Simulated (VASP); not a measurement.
Write the native input for VASP 6.6.1 that does the following.

```
Task                   : relaxation of cell and atoms
Functional             : PBE
Potentials or basis    : VASP PAW PBE potentials, release 64 (Pt)
Cutoff                 : 500 eV
k mesh                 : 19 × 19 × 19
Occupations            : fermi-dirac, width 0.08 eV
Spin                   : no spin polarisation
Dipole correction      : no
Further INCAR settings : ALGO = Normal; EDIFF = 1e-07; IBRION = 2; EDIFFG = -0.005; NSW = 60; ISIF = 3
```

The structure of Pt lies in POSCAR:

```
Pt
1.0
    0.0000000000      1.9857740511      1.9857740511
    1.9857740511      0.0000000000      1.9857740511
    1.9857740511      1.9857740511      0.0000000000
Pt
1
Direct
    0.0000000000      0.0000000000      0.0000000000
```

The input as run:

INCAR

```
SYSTEM = Pt
PREC = Accurate
ENCUT = 500
EDIFF = 1E-7
ISMEAR = -1
SIGMA = 0.08
LREAL = .False.
LASPH = .True.
NELM = 120
ALGO = Normal
ISIF = 3
LWAVE = .False.
LCHARG = .False.
GGA = PE
IBRION = 2
NSW = 60
EDIFFG = -0.005
GGA_COMPAT = .False.
NELMIN = 4
```

KPOINTS

```
Automatic mesh
0
Gamma
  19 19 19
  0 0 0
```

Potentials or basis: VASP PAW PBE potentials, release 64 (Pt).

The run is started by

```bash
$ cat potpaw_PBE.64/Pt/POTCAR > POTCAR
$ mpirun -np 1 vasp_std > vasp.out
```

It gave:

The relaxed volume is 15.62 Å³/atom. The relaxed cell is a = 2.806 Å, b = 2.806 Å, c = 2.806 Å, α = 60.00°, β = 60.00°, γ = 60.00° and the space group after relaxing (to 0.1 Å) is Fm-3m (No. 225). The energy gained by relaxing is 0.1 meV/atom. The ionic steps are 3 and the pressure after relaxing is 0.0 GPa. The band gap on the k mesh is zero (bands 5 and 6 overlap by 2.07 eV).

Caveat: spin-orbit coupling is left out, which moves the levels of the heavy elements.

It took 62 s on 1 thread of Intel(R) Xeon(R) Processor (Emerald Rapids), on a shared host, peak memory 0.16 GiB.
